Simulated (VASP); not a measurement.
Tl, 1 atom in the cell. The structure is cubic, space group Im-3m (No. 229). The conventional cell has a = 3.912 Å, b = 3.912 Å, c = 3.912 Å, α = 90.00°, β = 90.00°, γ = 90.00°. Tl (site symmetry m-3m) has 14 Tl at 3.39 to 3.91 Å within 4.5 Å. This isn't the form of Tl at room conditions, which is hcp.

```yaml
Program: VASP 6.6.1
Task: single point
Functional: PBE
Potentials_or_basis: VASP PAW PBE potentials, release 64 (Tl_d)
Cutoff: 520 eV
k_mesh: 14 × 14 × 14
Occupations: fermi-dirac, width 0.05 eV
Spin: no spin polarisation
Dipole_correction: no
Further_INCAR_settings: ALGO = Normal; EDIFF = 1e-06; NBANDS = 12
```

Potentials or basis: VASP PAW PBE potentials, release 64 (Tl_d).

Command:

```sh
$ cat potpaw_PBE.64/Tl_d/POTCAR > POTCAR
$ mpirun -np 1 vasp_std > vasp.out
```

Hardware: 1 thread of Intel(R) Xeon(R) 6975P-C (Granite Rapids) (shared host).

Problem. Estimate the wall time of this run.

Solution. Run time: 16 s on 1 thread of Intel(R) Xeon(R) 6975P-C (Granite Rapids) (shared host), peak memory 0.18 GiB. Counts: scf iterations 11, k points 104.
